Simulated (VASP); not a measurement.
Input of a VASP 6.6.1 run:

The input INCAR:

```
SYSTEM = EuAl2Ga2
PREC = Accurate
ENCUT = 520
EDIFF = 1E-7
ISMEAR = 0
SIGMA = 0.1
LREAL = .FALSE.
LASPH = .TRUE.
NELM = 150
ALGO = Normal
ISIF = 2
LWAVE = .FALSE.
LCHARG = .FALSE.
ISPIN = 2
MAGMOM = 7 0 0 0 0
LORBIT = 11
LMAXMIX = 6
GGA = PE
NBANDS = 36
```

File KPOINTS:

```
regular mesh
0
G
  6 6 6
  0 0 0
```

Contents of POSCAR:

```
EuAl2Ga2
1.0
   -2.1361520300      2.1361520300      5.4806056000
    2.1361520300     -2.1361520300      5.4806056000
    2.1361520300      2.1361520300     -5.4806056000
Eu Al Ga
1 2 2
Direct
    0.0000000000      0.0000000000      0.0000000000
    0.7500000000      0.2500000000      0.5000000000
    0.2500000000      0.7500000000      0.5000000000
    0.6141216800      0.6141216800      0.0000000000
    0.3858783200      0.3858783200      0.0000000000
```

Potentials or basis: VASP PAW PBE potentials, release 64 (Eu, Al, Ga_d).

Launch:

```sh
$ cat potpaw_PBE.64/Eu/POTCAR potpaw_PBE.64/Al/POTCAR potpaw_PBE.64/Ga_d/POTCAR > POTCAR
$ mpirun -np 1 vasp_std > vasp.out
```

Q: Predict the site moments.

A: Eu +6.54; Al -0.01; Ga -0.01 μB.

Q: Estimate the pressure.

A: 1.0 GPa.

Q: What does it give for the net moment?

A: 6.90 μB per cell.

Forces in eV/Å, atoms in the order of the input:
```
Eu   0.000  0.000  0.000
Al   0.000  0.000  0.000
Al   0.000  0.000  0.000
Ga   0.000  0.000 -0.060
Ga   0.000  0.000  0.060
```

 The state reached can hang on the start; a lower one may exist.

Run time: the PBE single point behind this (5 atoms in its input) needed 13 min on one MPI rank of Intel Xeon Platinum 8488C (Sapphire Rapids). The host was shared with other jobs.
